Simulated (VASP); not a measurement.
# Co (Im-3m) in VASP: single point with PBE

Aim: the single point of Co with PBE.

Program: VASP 6.6.1. These are calculated values, not measurements. Logs are shortened: lines on timing, memory, paths and dates and some standing lists are left out, and cuts for length are marked.

## (1) The cell of the first run

Symmetry: Im-3m, No. 229, cubic system. The conventional cell has a = 2.769 Å, b = 2.769 Å, c = 2.769 Å, α = 90.00°, β = 90.00°, γ = 90.00°. Co (site symmetry m-3m) has 14 Co at 2.40 to 2.77 Å within 3.2 Å.

## (2) Single point, PBE

INCAR reads:

```
SYSTEM = Co
  PREC = Accurate
  ENCUT = 520
  EDIFF = 1E-7
  ISMEAR = -1
  SIGMA = 0.13605693000000002
  LREAL = .FALSE.
  LASPH = .TRUE.
  NELM = 60
  ALGO = Normal
  ISIF = 2
  LWAVE = .FALSE.
  LCHARG = .FALSE.
  GGA = PE
  NBANDS = 10
```

KPOINTS reads:

```
Automatic mesh
0
G
  17 17 17
  0 0 0
```

POSCAR reads:

```
Co
1.0
   -1.3846103593      1.3846103593      1.3846103593
    1.3846103593     -1.3846103593      1.3846103593
    1.3846103593      1.3846103593     -1.3846103593
Co
1
Direct
    0.0000000000      0.0000000000      0.0000000000
```

Potentials or basis: VASP PAW PBE potentials, release 64 (Co).

Run with:

```bash
$ cat potpaw_PBE.64/Co/POTCAR > POTCAR
$ mpirun -np 1 vasp_std > vasp.out
```

OUTCAR:

```text
SYSTEM = Co
   PREC = Accurate
   ENCUT = 520
   EDIFF = 1E-7
   ISMEAR = -1
   LREAL = .FALSE.
   LASPH = .TRUE.
   NELM = 60
   ISIF = 2
   GGA = PE

 ion  position               nearest neighbor table
   1  0.000  0.000  0.000-

  LATTYP: Found a body centered cubic cell.
 ALAT       =     2.7692207186

  Lattice vectors:

 A1 = (  -1.3846103593,   1.3846103593,   1.3846103593)
 A2 = (   1.3846103593,  -1.3846103593,   1.3846103593)
 A3 = (   1.3846103593,   1.3846103593,  -1.3846103593)

Analysis of symmetry for initial positions (statically):
=====================================================================
 Subroutine PRICEL returns:
 Original cell was already a primitive cell.

 Routine SETGRP: Setting up the symmetry group for a
 body centered cubic supercell.

 Subroutine GETGRP returns: Found 48 space group operations
 (whereof 48 operations were pure point group operations)
 out of a pool of 48 trial point group operations.

The static configuration has the point symmetry O_h .

Analysis of symmetry for dynamics (positions and initial velocities):
=====================================================================
 Subroutine PRICEL returns:
 Original cell was already a primitive cell.

 Routine SETGRP: Setting up the symmetry group for a
 body centered cubic supercell.

 Subroutine GETGRP returns: Found 48 space group operations
 (whereof 48 operations were pure point group operations)
 out of a pool of 48 trial point group operations.

The dynamic configuration has the point symmetry O_h .

 Subroutine INISYM returns: Found 48 space group operations
 (whereof 48 operations are pure point group operations),
 and found     1 'primitive' translations

----------------------------------------------------------------------------------------

                                     Primitive cell

  volume of cell :      10.6180

  direct lattice vectors                    reciprocal lattice vectors
    -1.384610359  1.384610359  1.384610359     0.000000000  0.361112422  0.361112422
     1.384610359 -1.384610359  1.384610359     0.361112422  0.000000000  0.361112422
     1.384610359  1.384610359 -1.384610359     0.361112422  0.361112422  0.000000000

  length of vectors
     2.398215491  2.398215491  2.398215491     0.510690084  0.510690084  0.510690084

  position of ions in fractional coordinates (direct lattice)
     0.000000000  0.000000000  0.000000000

  ion indices of the primitive-cell ions
   primitive index   ion index
[... 73 lines left out ...]
   EDIFF  = 0.1E-06   stopping-criterion for ELM
   LREAL  =      F    real-space projection
   EDIFFG = 0.1E-05   stopping-criterion for IOM
   NSW    =      0    number of steps for IOM
   IBRION =     -1    ionic relax: 0-MD 1-quasi-New 2-CG
   NFREE  =      0    steps in history (QN), initial steepest desc. (CG)
   ISIF   =      2    stress and relaxation
   ISYM   =      2    0-nonsym 1-usesym 2-fastsym
   POTIM  = 0.5000    time-step for ionic-motion
   TEBEG  =    0.0;   TEEND  =   0.0 temperature during run
   PSTRESS=    0.0 pullay stress
   NELECT =       9.0000    total number of electrons
   NUPDOWN=      -1.0000    fix difference up-down
   EMIN   =  10.00;   EMAX   =-10.00  energy-range for DOS
   EFERMI =   0.00;   METHOD = LEGACY
   ISMEAR =    -1;   SIGMA  =   0.14  broadening in eV -4-tet -1-fermi 0-gaus
   EFERMI_NEDOS =   21; number of points for ismear=-14 and -15
   IALGO  =     38    algorithm
   IMIX   =      4    mixing-type and parameters
     AMIX     =   0.40;   BMIX     =  1.00
     AMIX_MAG =   1.60;   BMIX_MAG =  1.00
  volume/ion in A,a.u.               =      10.62        71.65
  Fermi-wavevector in a.u.,A,eV,Ry     =   1.549321  2.927792 32.659367  2.400396
  Thomas-Fermi vector in A             =   2.654145
   LORBIT       =      0    0 simple, 1 ext, 2 COOP (PROOUT), +10 PAW based schemes
   GGA     = PE    functional components
[... 5 lines left out ...]
 non-spin polarized calculation
  energy-cutoff  :      520.00
  volume of cell :       10.62
 maximum number of plane-waves:       321
 NGX is ok and might be reduce to    18
   NGX =  9   NGY =  9   NGZ =  9

 number of electron       9.0000011 magnetization

 Free energy of the ion-electron system (eV)
  ---------------------------------------------------
  ext. energy  EPLUGINS =         0.00000000
  ---------------------------------------------------
  free energy    TOTEN  =        -6.70547334 eV

  energy without entropy =       -6.51366199  energy(sigma->0) =       -6.60956766

 E-fermi :  10.4197     XC(G=0): -13.5426

 val. band max:       10.4162390447   @ k =   0.2353   0.2353   0.0000
 cond. band min:      10.4321324004   @ k =   0.2941   0.1765  -0.0000
 fundamental gap:      0.0158933557
 Fermi energy:        10.4196541385

 k-point     1 :       0.0000    0.0000    0.0000
  band No.  band energies     occupation
      1       1.5278      2.00000
      2       8.5937      2.00000
      3       8.5937      2.00000
      4       8.5937      2.00000
      5      10.1245      1.79491
      6      10.1245      1.79491
      7      36.4125      0.00000
      8      36.4125      0.00000
      9      36.4125      0.00000
     10      42.0079      0.00000
[... 287 lines left out ...]
 k-point    24 :       0.1765    0.1765    0.0000
  band No.  band energies     occupation
      1       4.9378      2.00000
      2       7.9334      2.00000
      3       8.0313      2.00000
      4       9.7783      1.98222
      5      10.3032      1.40361
      6      10.6707      0.27297
      7      26.3170      0.00000
      8      27.2802      0.00000
      9      32.9501      0.00000
     10      37.2067      0.00000

 [... further k-points ...]

------------------------ aborting loop because EDIFF is reached ----------------------------------------

  FORCE on cell =-STRESS in cart. coord.  units (eV):
  Direction    XX          YY          ZZ          XY          YZ          ZX
  --------------------------------------------------------------------------------------
  -------------------------------------------------------------------------------------
  Total       -0.0563013     -0.0563013     -0.0563013     -0.0000000     -0.0000000      0.0000000
  in kB       -8.4954411     -8.4954411     -8.4954411     -0.0000000     -0.0000000      0.0000000
  external PRESSURE =      -8.4954411 kB  Pullay stress =       0.0000000 kB

 VOLUME and BASIS-vectors are now :
 -----------------------------------------------------------------------------
  energy-cutoff  :      520.00
  volume of cell :       10.62
      direct lattice vectors                 reciprocal lattice vectors
    -1.384610359  1.384610359  1.384610359     0.000000000  0.361112422  0.361112422
     1.384610359 -1.384610359  1.384610359     0.361112422  0.000000000  0.361112422
     1.384610359  1.384610359 -1.384610359     0.361112422  0.361112422  0.000000000

 POSITION                                       TOTAL-FORCE (eV/Angst)
 -----------------------------------------------------------------------------------
      0.00000      0.00000      0.00000         0.000000      0.000000     -0.000000
 -----------------------------------------------------------------------------------
    total drift:                                0.000000     -0.000000      0.000000

  FREE ENERGIE OF THE ION-ELECTRON SYSTEM (eV)
  ---------------------------------------------------
  free  energy   TOTEN  =        -6.7054733411 eV

  energy  without entropy=       -6.5136619868  energy(sigma->0) =       -6.60956766
```

Wall time 19 s (1 thread of AMD EPYC 7R43 (Zen 3), shared host); peak memory 0.1 GiB.

Results:

| Quantity | Value |
| --- | --- |
| Free energy | -6.7055 eV |
| Pressure | -0.8 GPa |

Levels at points of the mesh, in eV from the Fermi level:
| k point | band 1 | band 2 | band 3 | band 4 | band 5 | band 6 | band 7 | band 8 | band 9 | band 10 |
| --- | --- | --- | --- | --- | --- | --- | --- | --- | --- | --- |
| (0.00, 0.00, 0.00) | -8.89 | -1.83 | -1.83 | -1.83 | -0.30 | -0.30 | 25.99 | 25.99 | 25.99 | 31.59 |

Caveat: the run has no spin polarisation. Spin polarisation is off, so any magnetic state and its effect on volume and gap are missing.
